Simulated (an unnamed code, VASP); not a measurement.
**One calculation of Al2GaSb3, two programs**

INCAR

```
SYSTEM = Al2GaSb3
PREC = Accurate
ENCUT = 600
EDIFF = 1E-6
ISMEAR = 0
SIGMA = 0.1
LREAL = .False.
LASPH = .True.
NELM = 100
ALGO = Normal
ISIF = 3
LWAVE = .False.
LCHARG = .False.
GGA = PE
IBRION = 2
NSW = 90
EDIFFG = -0.04
```

KPOINTS

```
Automatic mesh
0
Gamma
  3 3 4
  0 0 0
```

POSCAR

```
Al2GaSb3
1.0
    6.5036206600      0.0000000000      0.0000000000
   -3.2518103300      5.6323007100      0.0000000000
    0.0000000000      0.0000000000      3.7683417700
Al Ga Sb
2 1 3
Direct
    0.6666666700      0.3333333300      0.0000000000
    0.3333333300      0.6666666700      0.0000000000
    0.0000000000      0.0000000000      0.0000000000
    0.5000000000      0.0000000000      0.5000000000
    0.0000000000      0.5000000000      0.5000000000
    0.5000000000      0.5000000000      0.5000000000
```

Input for the unnamed code:

```yaml
crystal:
  lattice:
    - [6.50362066, 0.0, 0.0]
    - [-3.25181033, 5.63230071, 0.0]
    - [0.0, 0.0, 3.76834177]
  atoms:
    - { symbol: Al, position: [0.66666667, 0.33333333, 0.0] }
    - { symbol: Al, position: [0.33333333, 0.66666667, 0.0] }
    - { symbol: Ga, position: [0.0, 0.0, 0.0] }
    - { symbol: Sb, position: [0.5, 0.0, 0.5] }
    - { symbol: Sb, position: [0.0, 0.5, 0.5] }
    - { symbol: Sb, position: [0.5, 0.5, 0.5] }
basis:
  ecutwfc: 420
kpoints:
  mp_grid: { grid: [3, 3, 4] }
hamiltonian:
  xc: pbe
scf:
  occupations: { method: gaussian, width: 0.1 }
  lower_state_search: "off"
output:
  forces: true
  stress: true
  eigenvalues: true
relax:
  adjacent_minimum: "off"
  f_tol: 0.04
  max_steps: 70
  cell: { stress_tol: 0.4 }
```

Change from the starting cell: species swapped into the YB2Ir3 type (P6/mmm, No. 191).

Alike in both runs: task relaxation of cell and atoms; functional PBE; k mesh 3 × 3 × 4; occupations gaussian, width 0.1 eV; no spin polarisation.

|  | VASP | unnamed code |
| --- | --- | --- |
| version | VASP 6.6.1 | unnamed code |
| potentials or method | VASP PAW PBE potentials, release 64 (Al, Ga_d, Sb), cutoff 600 eV | scalar-relativistic, plane waves, PAW |
| valence electrons in the cell | 34 | 64 |

|  | VASP | unnamed code | unnamed code less VASP |
| --- | --- | --- | --- |
| gap on the k mesh at the Fermi level, each at its own relaxed structure (eV) | none | none | - |
| relaxed volume (Å³/atom) | 28.49 | 28.36 | -0.124 |
| relaxed cell length with the largest relative difference (Å) | 7.125 | 7.099 | -0.0260 |

A gap of «none» marks a metal or a gap that the smearing closes. VASP's potentials hold 34 valence electrons a cell and the unnamed code's 64, so a difference there can come from the potentials and not from the codes.

The k mesh is coarse, so the values compare programs but aren't converged. Spin-orbit coupling is off throughout. Noted on VASP's run: the volume moved by over 15 %.

How long it took:

|  | unnamed code | VASP |
| --- | --- | --- |
| wall time | 16 s | not given |
| run on | 1 thread | 1 core |
| processor | Arm Neoverse V2 | Intel Xeon 8259CL |
| launch command | `dft run input.yaml --threads 1 --pin off --max-ram 2560MiB --backend cpu --events-out ev --progress --plain --runs-dir out` | `mpirun -np 1 vasp_std > vasp.out` |

Each run was timed once on a host shared with other jobs, which can slow it. The unnamed code's time covers its whole relaxation, of 5 steps. The unnamed code was a development build.
